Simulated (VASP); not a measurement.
# CdTe in VASP: one cell, several levels of theory

Aim: gap, levels, forces and stress of CdTe (zincblende) at fixed geometry. Runs: HSE06, PBE0. The results are then set beside those of the unnamed code for the same cell.

Program: VASP 6.6.1. PAW datasets, plane waves. No spin polarisation and no zero-point or thermal motion.

### Step 1. The cell

The cell comes from an earlier relaxation with r2SCAN in another program.

It is cubic, F-43m (No. 216); a = 6.560 Å in the conventional setting, 35.29 Å³ an atom. Around Cd lie 4 Te at 2.84 Å; around Te lie 4 Cd at 2.84 Å.

The structure in full:

```xyz
2
Lattice="0.0000 3.2800 3.2800 3.2800 0.0000 3.2800 3.2800 3.2800 0.0000" Properties=species:S:1:pos:R:3 pbc="T T T"
Cd    0.0000    0.0000    0.0000
Te    1.6400    1.6400    1.6400
```

### Step 2. HSE06 at this geometry

INCAR reads:

```
AEXX = 0.250000
ENCUT = 520.000000
HFSCREEN = 0.207900
SIGMA = 0.010000
EDIFF = 1.00e-07
ALGO = Normal
GGA = PE
PREC = Accurate
PRECFOCK = Fast
IBRION = -1
ISIF = 2
ISMEAR = 0
ISTART = 1
NBANDS = 16
NELM = 120
NSW = 0
LASPH = .TRUE.
LCHARG = .FALSE.
LHFCALC = .TRUE.
LWAVE = .FALSE.
LREAL = .FALSE.
```

KPOINTS reads:

```
KPOINTS created by Atomic Simulation Environment
0
Gamma
4 4 4
0 0 0
```

KPOINTS_OPT reads:

```
special points
6
Reciprocal
0.0000000000 0.0000000000 0.0000000000 1
0.5000000000 0.0000000000 0.5000000000 1
0.5000000000 0.2500000000 0.7500000000 1
0.3750000000 0.3750000000 0.7500000000 1
0.5000000000 0.5000000000 0.5000000000 1
0.6250000000 0.2500000000 0.6250000000 1
```

POSCAR reads:

```
Cd Te
 1.0000000000000000
     0.0000000000000000    3.2799551176437878    3.2799551176437878
     3.2799551176437878    0.0000000000000000    3.2799551176437878
     3.2799551176437878    3.2799551176437878    0.0000000000000000
 Cd  Te
   1   1
Cartesian
  0.0000000000000000  0.0000000000000000  0.0000000000000000
  1.6399775588218934  1.6399775588218934  1.6399775588218934
```

Potentials: the recommended PBE PAW datasets, 18 valence electrons in the neutral cell.

### Step 3. PBE0

INCAR: that of step 2 with these lines changed.

```diff
@@ -2,3 +2,2 @@
 ENCUT = 520.000000
-HFSCREEN = 0.207900
 SIGMA = 0.010000
@@ -21 +20,2 @@
 LREAL = .FALSE.
+HFRCUT = -1
```

KPOINTS is that of step 2.

KPOINTS_OPT is that of step 2.

POSCAR is that of step 2.

What does the calculation give? Wanted: for each run, gap; pressure; the unnamed code: gap; the unnamed code: pressure.

The runs gave:

```
level  gap (eV)  pressure (GPa)  unnamed: gap (eV)  unnamed: pressure (GPa)
HSE06      1.44            0.25              1.53                       –
 PBE0      2.09            0.08              2.16                       –
```

What this shows: The gap spans 1.44 eV (HSE06) to 2.09 eV (PBE0). Spin-orbit coupling is left out, though the cell holds Te (Z = 52); in an element this heavy it can shift bands and gaps by tenths of an eV. A measured gap is 1.592 eV (an exciton energy, a little under the gap; 0 K; “Photoluminescence characteristics of Cd1-xMnxTe single crystals grown by the vertical Bridgman method”, 2012, pmc:3275455). The misses are: HSE06 -0.15, PBE0 +0.50 eV; HSE06 comes nearest. Levels not so marked lack spin-orbit coupling, so their miss is not the functional's alone. The calculation is for fixed nuclei; the measurement holds lattice motion too. The two programs agree on the gap within 0.09 eV, far less than the spread between functionals. Datasets and cutoffs are each program's own. VASP's cell holds 18 valence electrons and the unnamed code's 36.

**Sources of the measured values.**

**Q: What is the structure, and how large is the cell?**

A: The phase is cubic zinc blende, space group $F\bar{4}3m$, and the compiled cell edge at room temperature is $a = 6.4805 \pm 0.0004$ Å [1]. A static, zero-kelvin cell should be smaller by several thousandths of an ångström, because thermal expansion and zero-point motion both enlarge the measured one; that is well beyond the quoted uncertainty. In a nanocrystalline quantum-dot film on ZMO/CdS, annealed at low temperature, electron microscopy gives a (111) spacing of about $0.369$ nm [13]. This is a little over 1% below the spacing implied by the bulk cell, and is a doubtful guide to the ideal crystal.

**Q: What are the band gap and the nearby optical energies?**

A: The compiled gap is $1.606$ eV at 2 K [3], and the free-exciton binding energy is $10$ meV [6]. An exciton line therefore lies below the gap by that amount. Spin-orbit splitting raises the valence-band top, so a calculation without it should give a gap larger by about $0.3$ eV, other things being equal. Zero-point motion lowers the measured gap further. The $E_1$ transition is put at $3.44$ eV at 77 K and $3.28$ eV at room temperature [5], a fall of $0.16$ eV on warming.

**Q: What are the zone-centre phonons and the dielectric constants?**

A: Compiled room-temperature Raman values are $140$ cm$^{-1}$ for the TO mode and $169$ cm$^{-1}$ for the LO mode [2]. A second compilation has $140$ and $170$ cm$^{-1}$ [5], and infrared reflectivity also gives $140$ cm$^{-1}$ for TO [10]. The static relative permittivity is $10.2$ [4] and the high-frequency constant $7.2$ [7], both at room temperature. With the TO and LO frequencies above, they satisfy the Lyddane–Sachs–Teller relation to within a few per cent. Like the other figures from reference works, these suit a general comparison better than a fine test.

**Q: How stiff is the crystal, and how do its bands respond to shear?**

A: The compiled elastic constants are $C_{11} = 53.3$, $C_{12} = 36.5$ and $C_{44} = 20.4$ GPa [9]. The first two imply a bulk modulus of about $42$ GPa, as also tabulated [8]. For the valence-band shear deformation potential $b$, one paper quotes two earlier experimental results, $-1.05 \pm 0.01$ eV and $1.24$ eV, the second printed without a minus sign [12]. Their magnitudes differ by roughly $0.2$ eV. The same paper describes its own result as close to the first [12].

**Q: What happens under pressure?**

A: In a Bridgman-grown n-type single crystal compressed at room temperature, resistivity, carrier density and mobility change abruptly at about $4$ GPa [11]. The authors assign this to the transition to the rock-salt phase and find it in agreement with X-ray diffraction [11]. An onset seen on compression can lie above the equilibrium pressure that calculated enthalpies give.

Sources

[1] a printed reference work, on crystal structures and unit cells of minerals
[2] a printed reference work, on zone-centre phonons in semiconductors and insulators
[3] a printed reference work, on properties of compound semiconductors and elemental semiconductors
[4] a printed reference work, on semiconductor lattice properties for microwave transistors
[5] a printed reference work, on Raman scattering in narrow gap semiconductors
[6] a printed reference work, on luminescence-related properties of II-VI compound semiconductors
[7] a printed reference work, on mercury cadmium telluride alloy properties for infrared detectors
[8] a printed reference work, on semiconductor families for infrared photodetectors
[9] a printed reference work, on elastic constants of cubic semiconductor crystals
[10] a printed reference work, on infrared lattice optical properties of polar semiconductors
[11] "Hall-effect and resistivity measurements in CdTe and ZnTe at high pressure: Electronic structure of impurities in the zincblende phase and the semi-metallic or metallic character of the high-pressure phases" (2010, arXiv:1009.4304)
[12] "Angle-resolved optically detected magnetic resonance as a tool for strain determination in nanostructures" (2021, arXiv:2106.06451)
[13] "Study on the Aqueous CdTe Quantum Dots Solar Device Deposited by Blade Coating on Magnesium Zinc Oxide Window Layer" (2022, doi:10.3390/nano12091523)

“Photoluminescence characteristics of Cd1-xMnxTe single crystals grown by the vertical Bridgman method”, 2012, pmc:3275455 reports, for a bulk crystal of CdTe at 0 K: band gap 1.592 eV (an exciton energy, a little under the gap).

VASP's potentials hold 18 valence electrons a cell and the unnamed code's 36, so a difference between the two programs can come from the potentials and not from the codes.
